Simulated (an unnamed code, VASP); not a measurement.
## B3Cl2 in VASP and in the unnamed code

```xyz
5
Lattice="9.4492 0.0000 0.0000 0.0000 1.5797 2.9217 0.0000 -1.5797 2.9217" Properties=species:S:1:pos:R:3 pbc="T T T"
B     0.0000   -0.7899    3.8254
B     0.0000    0.7899    3.8254
B     4.7246    0.0000    2.3682
Cl    3.0619    0.0000    2.3655
Cl    6.3874    0.0000    2.3655
```

Alike in both runs: functional PBE; k mesh 4 × 4 × 4; occupations gaussian, width 0.1 eV; no spin polarisation.

The unnamed code relaxed the structure, and its values are those at the end. VASP's run is a single point on that final structure, the one shown.

|  | VASP | unnamed code |
| --- | --- | --- |
| version | VASP 6.6.1 | unnamed code |
| potentials or method | VASP PAW PBE potentials, release 64 (B, Cl) | scalar-relativistic, plane waves, PAW |
| plane-wave cutoff (eV) | 520 | 420 |
| valence electrons in the cell | 23 | 23 |

The unnamed code gave:

```
gap on the k mesh at the Fermi level (eV) : none
pressure (GPa)                            : 0.0
rms of the force components (eV/Å)        : 0.004
```

Which values does VASP return?

gap on the k mesh at the Fermi level (eV): none; pressure (GPa): -0.2; rms of the force components (eV/Å): 0.033.

A gap of «none» marks a metal or a gap that the smearing closes. The functional is the same, so the differences come from potentials, cutoffs and numerics.

The k mesh is coarse, so the values compare programs but aren't converged.

Run times:

|  | VASP | unnamed code |
| --- | --- | --- |
| wall time | not given | 201 s |
| run on | 1 core | 1 thread |
| processor | AMD EPYC 9755 | Intel Xeon at 2.7 GHz |
| launch command | `mpirun -np 1 vasp_std > vasp.out` | `dft run input.yaml --threads 1 --pin off --max-ram 2560MiB --backend cpu --events-out ev --progress --plain --runs-dir out` |

Each time is that of a single run on a shared host, so it is rough. The unnamed code's time covers its whole relaxation, of 48 steps. The unnamed code was a development build.
